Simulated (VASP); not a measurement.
Set up this calculation in VASP 6.6.1, as the native input.

```yaml
Task: single point
Functional: PBE
Potentials_or_basis: VASP PAW PBE potentials, release 64 (Be, S)
Cutoff: 600 eV
k_mesh: 7 × 7 × 4
Occupations: gaussian, width 0.2 eV
Spin: no spin polarisation
Dipole_correction: no
Further_INCAR_settings: ALGO = Normal; EDIFF = 1e-06; NBANDS = 12
```

The structure of Be2S lies in POSCAR:

```
Be2S
1.0
    2.9738723345      0.0000000000      0.0000000000
    0.0000000000      2.9738723345      0.0000000000
    0.0000000000      0.0000000000      4.2141530616
Be S
2 1
Direct
    0.5000000000      0.5000000000      0.8567544531
    0.0000000000      0.0000000000      0.1695572158
    0.0000000000      0.0000000000      0.6690637611
```

The cell was generated, and may not be a known phase.

These files were run (other wordings do the same):

INCAR

```
SYSTEM = Be2S
ALGO = Normal
EDIFF = 1E-6
ENCUT = 600
GGA = PE
GGA_COMPAT = .False.
ISIF = 2
ISMEAR = 0
LASPH = .True.
LCHARG = .True.
LELF = .True.
LREAL = .False.
LVHAR = .True.
LWAVE = .False.
NBANDS = 12
NELM = 120
PREC = Accurate
SIGMA = 0.2
```

KPOINTS

```
k-points
0
Gamma
  7 7 4
  0 0 0
```

Potentials or basis: VASP PAW PBE potentials, release 64 (Be, S).

The run is started by

```bash
$ cat potpaw_PBE.64/Be/POTCAR potpaw_PBE.64/S/POTCAR > POTCAR
$ mpirun -np 1 vasp_std > vasp.out
```

Results of the run:

The pressure is 0.4 GPa. The largest force is 0.018 eV/Å and the band gap on the k mesh is zero (bands 5 and 6 overlap by 1.75 eV).

Caveat: the k points lie up to 0.37 Å⁻¹ apart, too coarse for converged energies and pressures of a metal.

Run time: 7.8 s on 1 thread of Intel(R) Xeon(R) Processor (Emerald Rapids), on a shared host, peak memory 0.15 GiB.
